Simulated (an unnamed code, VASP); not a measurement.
TaS2 in VASP and in the unnamed code

The input INCAR:

```
SYSTEM = TaS2
PREC = Accurate
ENCUT = 400
EDIFF = 1E-6
ISMEAR = 0
SIGMA = 0.04
LREAL = .False.
LASPH = .True.
NELM = 120
ALGO = Normal
ISIF = 2
LWAVE = .False.
LCHARG = .True.
LDIPOL = .True.
IDIPOL = 3
DIPOL = 0.5 0.5 0.346
GGA = PE
IVDW = 13
LELF = .True.
LVHAR = .True.
LVACPOTAV = .True.
NBANDS = 18
GGA_COMPAT = .False.
NELMDL = -8
```

File KPOINTS:

```
regular mesh
0
Gamma
  12 12 1
  0 0 0
```

Contents of POSCAR:

```
TaS2
1.0
    3.2901700926      0.0000000000      0.0000000000
   -1.6450850463      2.8493708830      0.0000000000
    0.0000000000      0.0000000000     25.9000000000
S Ta
2 1
Direct
    0.6666666667      0.3333333333      0.2852415162
    0.6666666667      0.3333333333      0.4067825791
    0.3333333333      0.6666666667      0.3460284581
```

Input for the unnamed code:

```yaml
crystal:
  lattice:
    - [3.2901701846, 0.0, 0.0]
    - [-1.6450850923, 2.8493709627, 0.0]
    - [0.0, 0.0, 25.9]
  atoms:
    - { symbol: S, position: [0.6666666667, 0.3333333333, 0.2852415372] }
    - { symbol: Ta, position: [0.3333333333, 0.6666666667, 0.3460284416] }
    - { symbol: S, position: [0.6666666667, 0.3333333333, 0.4067825752] }
basis:
  ecutwfc: 420
kpoints:
  mp_grid: { grid: [12, 12, 1] }
hamiltonian:
  xc: pbe
  dispersion: d4
  pseudopotentials: { kind: paw, paw: { folder: soft_1 } }
scf:
  occupations: { method: gaussian, width: 0.04 }
  n_extra_bands: 7
  max_iter: 160
output:
  forces: true
  eigenvalues: true
efield:
  axis: 3
  dipole_correction: true
```

Alike in both runs: task single point; functional PBE; dispersion D4; k mesh 12 × 12 × 1; occupations gaussian, width 0.04 eV; no spin polarisation.

|  | VASP | unnamed code |
| --- | --- | --- |
| version | VASP 6.6.1 | unnamed code |
| potentials or method | VASP PAW PBE potentials, release 64 (S, Ta_pv), cutoff 400 eV | scalar-relativistic, plane waves, PAW |
| valence electrons in the cell | 23 | 25 |

```tsv
	VASP	unnamed code	unnamed code less VASP
gap on the k mesh at the Fermi level (eV)	none	none	-
rms of the force components (eV/Å)	0.004	0.004	+0.0001
```

A gap of «none» marks a metal or a gap that the smearing closes. VASP's potentials hold 23 valence electrons a cell and the unnamed code's 25, so a difference there can come from the potentials and not from the codes.

Neither program's run includes spin-orbit coupling.

Time and hardware:

|  | VASP | unnamed code |
| --- | --- | --- |
| wall time | not given | 2.9 s |
| run on | 1 core | 2 threads |
| processor | Intel Xeon 6975P-C | Intel Xeon 6975P-C (Granite Rapids) |
| launch command | `mpirun -np 1 vasp_std > vasp.out` | `dft run input.yaml --threads 2 --pin off --max-ram 5120MiB --backend cpu --events-out ev --progress --plain --runs-dir out` |

Each time is that of a single run on a shared host, so it is rough. A time includes anything else that the run computed. The unnamed code was a development build.
